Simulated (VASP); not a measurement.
Write the native input for VASP 6.6.1 that does the following.

| Item | Value |
| --- | --- |
| Task | single point |
| Functional | PBE |
| Dispersion | D3(BJ) |
| Potentials or basis | VASP PAW PBE potentials, release 64 (In_d, As) |
| Cutoff | 400 eV |
| k mesh | 6 × 6 × 1 |
| Occupations | gaussian, width 0.1 eV |
| Spin | no spin polarisation |
| Dipole correction | yes |
| Further INCAR settings | ALGO = Normal; EDIFF = 1e-06; NBANDS = 16; NELMDL = -8 |

The structure of InAs lies in POSCAR:

```
InAs
1.0
    4.4293168774      0.0000000000      0.0000000000
   -2.2146584387      3.8359009372      0.0000000000
    0.0000000000      0.0000000000     28.0000000000
In As
1 1
Direct
    0.3333333333      0.6666666667      0.5093214286
    0.6666666667      0.3333333333      0.4906785714
```

The input as run:

INCAR

```
PREC     = Accurate       # precision mode
ENCUT    = 400            # plane-wave cutoff, eV
EDIFF    = 1E-6           # SCF threshold, eV
ISMEAR   = 0              # smearing method
SIGMA    = 0.1            # smearing width, eV
LREAL    = F              # projectors in reciprocal space
LASPH    = T              # aspherical terms in the spheres
NELM     = 120            # most SCF steps
ALGO     = Normal         # electronic algorithm
ISIF     = 2              # what is computed and relaxed
LWAVE    = F              # write WAVECAR
LCHARG   = F              # write CHGCAR
LDIPOL   = T            
IDIPOL   = 3            
DIPOL    = 0.5 0.5 0.500
GGA      = PE             # functional
IVDW     = 12             # dispersion correction
NBANDS   = 16             # bands
GGA_COMPAT= F            
NELMDL   = -8
```

KPOINTS

```
Automatic mesh
0
Gamma
  6 6 1
```

Potentials or basis: VASP PAW PBE potentials, release 64 (In_d, As).

Run with:

```bash
$ cat potpaw_PBE.64/In_d/POTCAR potpaw_PBE.64/As/POTCAR > POTCAR
$ mpirun -np 1 vasp_std > vasp.out
```

Results of the run:

```yaml
Largest_force: 0.188 eV/Å
Band_gap_on_the_k_mesh: 0.23 eV (least direct gap 0.52 eV)
Dispersion_energy_per_atom: -0.127 eV
```

Caveat: semilocal functionals underestimate gaps, and a narrow one can read as zero; spin-orbit coupling is left out, which moves the levels of the heavy elements.

Wall time 87 s on 1 thread of Intel Xeon 8481C (shared host), peak memory 0.45 GiB.
